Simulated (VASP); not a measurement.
# B (P6/mmm) in VASP: single point with PBE

Aim: the single point of B with PBE.

All numbers are computed with VASP 6.6.1; they aren't measurements. Logs are shortened: lines on timing, memory, paths and dates and some standing lists are left out, and cuts for length are marked.

## 1. The cell of the first run

Symmetry: P6/mmm, No. 191, hexagonal system. The conventional cell has a = 3.011 Å, b = 3.011 Å, c = 1.935 Å, α = 90.00°, β = 90.00°, γ = 120.00°. B (site symmetry -6m2) has 5 B at 1.74 to 1.94 Å within 2.3 Å.

This isn't the form of B at room conditions, which is rhombohedral.

## 2. Single point, PBE

The input, INCAR:

```
PREC = Accurate ; ENCUT = 500
EDIFF = 1E-6 ; ISMEAR = 0
SIGMA = 0.1 ; LREAL = F
LASPH = T ; NELM = 120
ALGO = Normal ; ISIF = 2
LWAVE = F ; LCHARG = F
GGA = PE ; NBANDS = 10
GGA_COMPAT = F
```

The input, KPOINTS:

```
Automatic mesh
0
Gamma
  24 24 28
```

The input, POSCAR:

```
B
1.0
    3.0112669286      0.0000000000      0.0000000000
   -1.5056334643      2.6078336578      0.0000000000
    0.0000000000      0.0000000000      1.9353538497
B
2
Direct
    0.3333333333      0.6666666667      0.0000000000
    0.6666666667      0.3333333333      0.0000000000
```

Potentials or basis: VASP PAW PBE potentials, release 64 (B).

Launch:

```bash
> cat potpaw_PBE.64/B/POTCAR > POTCAR
> mpirun -np 1 vasp_std > vasp.out
```

OUTCAR:

```text
PREC = Accurate
   ENCUT = 500
   EDIFF = 1E-6
   ISMEAR = 0
   LREAL = F
   LASPH = T
   NELM = 120
   ISIF = 2
   GGA = PE

 ion  position               nearest neighbor table
   1  0.333  0.667  0.000-   2 1.74   2 1.74   2 1.74
   2  0.667  0.333  0.000-   1 1.74   1 1.74   1 1.74

  LATTYP: Found a hexagonal cell.
 ALAT       =     3.0112669286
 C/A-ratio  =     0.6427041825

  Lattice vectors:

 A1 = (   3.0112669286,   0.0000000000,   0.0000000000)
 A2 = (  -1.5056334643,   2.6078336578,   0.0000000000)
 A3 = (   0.0000000000,   0.0000000000,   1.9353538497)

Analysis of symmetry for initial positions (statically):
=====================================================================
 Subroutine PRICEL returns:
 Original cell was already a primitive cell.

 Routine SETGRP: Setting up the symmetry group for a
 hexagonal supercell.

 Subroutine GETGRP returns: Found 24 space group operations
 (whereof 24 operations were pure point group operations)
 out of a pool of 24 trial point group operations.

The static configuration has the point symmetry D_6h.

Analysis of symmetry for dynamics (positions and initial velocities):
=====================================================================
 Subroutine PRICEL returns:
 Original cell was already a primitive cell.

 Routine SETGRP: Setting up the symmetry group for a
 hexagonal supercell.

 Subroutine GETGRP returns: Found 24 space group operations
 (whereof 24 operations were pure point group operations)
 out of a pool of 24 trial point group operations.

The dynamic configuration has the point symmetry D_6h.

 Subroutine INISYM returns: Found 24 space group operations
 (whereof 24 operations are pure point group operations),
 and found     1 'primitive' translations

----------------------------------------------------------------------------------------

                                     Primitive cell

  volume of cell :      15.1981

  direct lattice vectors                    reciprocal lattice vectors
     3.011266929  0.000000000  0.000000000     0.332086136  0.191730020  0.000000000
    -1.505633464  2.607833658  0.000000000     0.000000000  0.383460040  0.000000000
     0.000000000  0.000000000  1.935353850     0.000000000  0.000000000  0.516701377

  length of vectors
     3.011266929  3.011266929  1.935353850     0.383460040  0.383460040  0.516701377

  position of ions in fractional coordinates (direct lattice)
     0.333333333  0.666666667  0.000000000
     0.666666667  0.333333333  0.000000000

  ion indices of the primitive-cell ions
   primitive index   ion index
                 1           1
                 2           2

----------------------------------------------------------------------------------------

 KPOINTS: Automatic mesh

Automatic generation of k-mesh.
 Grid dimensions read from file:
 generate k-points for:   24   24   28

 Generating k-lattice:

  Cartesian coordinates                     Fractional coordinates (reciprocal lattice)
     0.013836922  0.007988751  0.000000000     0.041666667  0.000000000  0.000000000
     0.000000000  0.015977502  0.000000000     0.000000000  0.041666667  0.000000000
     0.000000000  0.000000000  0.018453621     0.000000000  0.000000000  0.035714286

  Length of vectors
     0.015977502  0.015977502  0.018453621

  Shift w.r.t. Gamma in fractional coordinates (k-lattice)
     0.000000000  0.000000000  0.000000000

 Subroutine IBZKPT returns following result:
 ===========================================

 Found    915 irreducible k-points:

 Following reciprocal coordinates:
            Coordinates               Weight
  0.000000  0.000000  0.000000      1.000000
  0.041667  0.000000  0.000000      6.000000
  0.083333  0.000000  0.000000      6.000000
  0.125000 -0.000000  0.000000      6.000000
  0.166667  0.000000  0.000000      6.000000
  0.208333  0.000000  0.000000      6.000000
[... 16 lines left out ...]
  0.416667  0.041667  0.000000     12.000000
  0.458333  0.041667  0.000000     12.000000
 [... further k-points ...]
   k-points           NKPTS =    915   k-points in BZ     NKDIM =    915   number of bands    NBANDS=     10
   number of dos      NEDOS =    301   number of ions     NIONS =      2
   total plane-waves  NPLWV =   8064
   dimension x,y,z NGX =    24 NGY =   24 NGZ =   14
   dimension x,y,z NGXF=    48 NGYF=   48 NGZF=   28
   ions per type =               2
   NGX,Y,Z   is equivalent  to a cutoff of  13.25, 13.25, 12.03 a.u.
   NGXF,Y,Z  is equivalent  to a cutoff of  26.50, 26.50, 24.05 a.u.
 SYSTEM =  unknown system
   PREC   = accura    normal or accurate (medium, high low for compatibility)
   ISTART =      0    job   : 0-new  1-cont  2-samecut
   ICHARG =      2    charge: 1-file 2-atom 10-const
   ISPIN  =      1    spin polarized calculation?
   LNONCOLLINEAR =      F non collinear calculations
   LSORBIT =      F    spin-orbit coupling
   LASPH  =      T    aspherical Exc in radial PAW
   ENCUT  =  500.0 eV  36.75 Ry    6.06 a.u.   5.49  5.49  3.53*2*pi/ulx,y,z
   NELM   =    120;   NELMIN=  2; NELMDL= -5     # of ELM steps
   EDIFF  = 0.1E-05   stopping-criterion for ELM
   LREAL  =      F    real-space projection
   EDIFFG = 0.1E-04   stopping-criterion for IOM
   NSW    =      0    number of steps for IOM
   IBRION =     -1    ionic relax: 0-MD 1-quasi-New 2-CG
   NFREE  =      0    steps in history (QN), initial steepest desc. (CG)
   ISIF   =      2    stress and relaxation
   ISYM   =      2    0-nonsym 1-usesym 2-fastsym
   POTIM  = 0.5000    time-step for ionic-motion
   TEBEG  =    0.0;   TEEND  =   0.0 temperature during run
   PSTRESS=    0.0 pullay stress
   NELECT =       6.0000    total number of electrons
   NUPDOWN=      -1.0000    fix difference up-down
   EMIN   =  10.00;   EMAX   =-10.00  energy-range for DOS
   EFERMI =   0.00;   METHOD = LEGACY
   ISMEAR =     0;   SIGMA  =   0.10  broadening in eV -4-tet -1-fermi 0-gaus
   EFERMI_NEDOS =   21; number of points for ismear=-14 and -15
   IALGO  =     38    algorithm
   IMIX   =      4    mixing-type and parameters
     AMIX     =   0.40;   BMIX     =  1.00
     AMIX_MAG =   1.60;   BMIX_MAG =  1.00
  volume/ion in A,a.u.               =       7.60        51.28
  Fermi-wavevector in a.u.,A,eV,Ry     =   1.200961  2.269486 19.623768  1.442306
  Thomas-Fermi vector in A             =   2.336782
   LORBIT       =      0    0 simple, 1 ext, 2 COOP (PROOUT), +10 PAW based schemes
   GGA     = PE    functional components
   LHFCALC =     F    Hartree Fock is set to
   AEXX    =    0.0000 exact exchange contribution
   IVDW    =     0    specifies the selected vdW correction
   LEPSILON=     F    determine dielectric tensor
   LRPA    =     F    only Hartree local field effects (RPA)
 non-spin polarized calculation
 Gauss-broadening in eV      SIGMA  =   0.10
  energy-cutoff  :      500.00
  volume of cell :       15.20
 maximum number of plane-waves:       409
 NGX is ok and might be reduce to    24

 number of electron       6.0000000 magnetization

 Free energy of the ion-electron system (eV)
  ---------------------------------------------------
  ext. energy  EPLUGINS =         0.00000000
  ---------------------------------------------------
  free energy    TOTEN  =       -11.92192061 eV

  energy without entropy =      -11.91943742  energy(sigma->0) =      -11.92067901

 E-fermi :   5.4923     XC(G=0): -11.5522

 val. band max:        5.4852002136   @ k =   0.2917   0.1250   0.3929
 cond. band min:       5.4924478220   @ k =   0.0000   0.0000   0.3214
 fundamental gap:      0.0072476083
 Fermi energy:         5.4922747769

 k-point     1 :       0.0000    0.0000    0.0000
  band No.  band energies     occupation
      1      -9.1598      2.00000
      2       3.9095      2.00000
      3       3.9095      2.00000
      4      11.1265      0.00000
      5      11.1265      0.00000
      6      11.2508      0.00000
      7      17.9615      0.00000
      8      19.1628      0.00000
      9      25.8963      0.00000
     10      31.0695      0.00000

 k-point     2 :       0.0417    0.0000    0.0000
  band No.  band energies     occupation
      1      -9.1301      2.00000
      2       3.7372      2.00000
      3       3.8399      2.00000
      4      11.0799      0.00000
      5      11.2615      0.00000
      6      11.3992      0.00000
      7      17.9849      0.00000
      8      19.3269      0.00000
      9      25.8529      0.00000
     10      31.0391      0.00000

 k-point     3 :       0.0833    0.0000    0.0000
  band No.  band energies     occupation
      1      -9.0410      2.00000
      2       3.2650      2.00000
      3       3.6474      2.00000
      4      10.9010      0.00000
      5      11.6498      0.00000
      6      11.8578      0.00000
      7      18.0547      0.00000
      8      19.7966      0.00000
      9      25.7247      0.00000
     10      30.9479      0.00000

 k-point     4 :       0.1250   -0.0000    0.0000
  band No.  band energies     occupation
      1      -8.8928      2.00000
      2       2.5868      2.00000
      3       3.3701      2.00000
      4      10.6392      0.00000
      5      12.2518      0.00000
      6      12.5287      0.00000
      7      18.1700      0.00000
      8      20.5135      0.00000
      9      25.5180      0.00000
     10      30.7949      0.00000

 k-point     5 :       0.1667    0.0000    0.0000
  band No.  band energies     occupation
      1      -8.6858      2.00000
      2       1.7881      2.00000
      3       3.0492      2.00000
      4      10.3395      0.00000
      5      13.0229      0.00000
      6      13.3303      0.00000
      7      18.3291      0.00000
      8      21.3995      0.00000
      9      25.2421      0.00000
     10      30.5899      0.00000

 k-point     6 :       0.2083    0.0000    0.0000
  band No.  band energies     occupation
      1      -8.4207      2.00000
      2       0.9289      2.00000
      3       2.7184      2.00000
      4      10.0348      0.00000
      5      13.9242      0.00000
      6      14.2119      0.00000
      7      18.5294      0.00000
      8      22.3563      0.00000
      9      24.9089      0.00000
     10      30.3733      0.00000
[... 183 lines left out ...]
 k-point    21 :       0.3333    0.0417    0.0000
  band No.  band energies     occupation
      1      -7.0348      2.00000
      2      -2.0864      2.00000
      3       1.6368      2.00000
      4       9.3615      0.00000
      5      16.8318      0.00000
      6      18.3890      0.00000
      7      19.4922      0.00000
      8      23.4891      0.00000
      9      23.8387      0.00000
     10      31.2323      0.00000

 k-point    22 :       0.3750    0.0417    0.0000
  band No.  band energies     occupation
      1      -6.5372      2.00000
      2      -2.8737      2.00000
      3       1.4646      2.00000
      4       9.2128      0.00000
      5      17.8685      0.00000
      6      19.3879      0.00000
      7      19.7853      0.00000
      8      23.1053      0.00000
      9      23.3258      0.00000
     10      30.1336      0.00000

 k-point    23 :       0.4167    0.0417    0.0000
  band No.  band energies     occupation
      1      -6.0208      2.00000
      2      -3.5861      2.00000
      3       1.3481      2.00000
      4       9.1126      0.00000
      5      18.8324      0.00000
      6      20.0392      0.00000
      7      20.2567      0.00000
      8      22.6098      0.00000
      9      22.7883      0.00000
     10      29.1171      0.00000

 k-point    24 :       0.4583    0.0417    0.0000
  band No.  band energies     occupation
      1      -5.5857      2.00000
      2      -4.1201      2.00000
      3       1.2894      2.00000
      4       9.0621      0.00000
      5      19.5337      0.00000
      6      20.1959      0.00000
      7      20.8806      0.00000
      8      21.9117      0.00000
      9      22.5991      0.00000
     10      28.5142      0.00000

 [... further k-points ...]

------------------------ aborting loop because EDIFF is reached ----------------------------------------

  FORCE on cell =-STRESS in cart. coord.  units (eV):
  Direction    XX          YY          ZZ          XY          YZ          ZX
  --------------------------------------------------------------------------------------
  -------------------------------------------------------------------------------------
  Total        0.0065610      0.0065610      0.0044487      0.0000000      0.0000000      0.0000000
  in kB        0.6916605      0.6916605      0.4689765      0.0000000      0.0000000      0.0000000
  external PRESSURE =       0.6174325 kB  Pullay stress =       0.0000000 kB

 VOLUME and BASIS-vectors are now :
 -----------------------------------------------------------------------------
  energy-cutoff  :      500.00
  volume of cell :       15.20
      direct lattice vectors                 reciprocal lattice vectors
     3.011266929  0.000000000  0.000000000     0.332086136  0.191730020  0.000000000
    -1.505633464  2.607833658  0.000000000     0.000000000  0.383460040  0.000000000
     0.000000000  0.000000000  1.935353850     0.000000000  0.000000000  0.516701377

 POSITION                                       TOTAL-FORCE (eV/Angst)
 -----------------------------------------------------------------------------------
     -0.00000      1.73856      0.00000        -0.000000     -0.000000      0.000000
      1.50563      0.86928      0.00000         0.000000      0.000000     -0.000000
 -----------------------------------------------------------------------------------
    total drift:                                0.000000     -0.000000      0.000000

  FREE ENERGIE OF THE ION-ELECTRON SYSTEM (eV)
  ---------------------------------------------------
  free  energy   TOTEN  =       -11.9219206078 eV

  energy  without entropy=      -11.9194374164  energy(sigma->0) =      -11.92067901
```

Run time: 87 s. Hardware: 1 thread of Intel Xeon (Emerald Rapids), shared host; peak memory 0.21 GiB.

Results:

```
Free energy            : -11.9219 eV
Pressure               : 0.1 GPa
Band gap on the k mesh : zero (bands 3 and 4 overlap by 5.05 eV)
```

Levels at points of the mesh, in eV from the Fermi level:
```
           k point  band 1  band 2  band 3  band 4  band 5  band 6
(0.00, 0.00, 0.00)  -14.65   -1.58   -1.58    5.63    5.63    5.76
(0.50, 0.00, 0.00)  -11.02   -9.72   -4.08    3.38   14.68   14.71
(0.00, 0.00, 0.50)   -7.68   -5.61    3.12    3.12    4.64   11.22
(0.50, 0.00, 0.50)   -4.50   -2.50   -2.42   -1.48    1.00   11.98
```
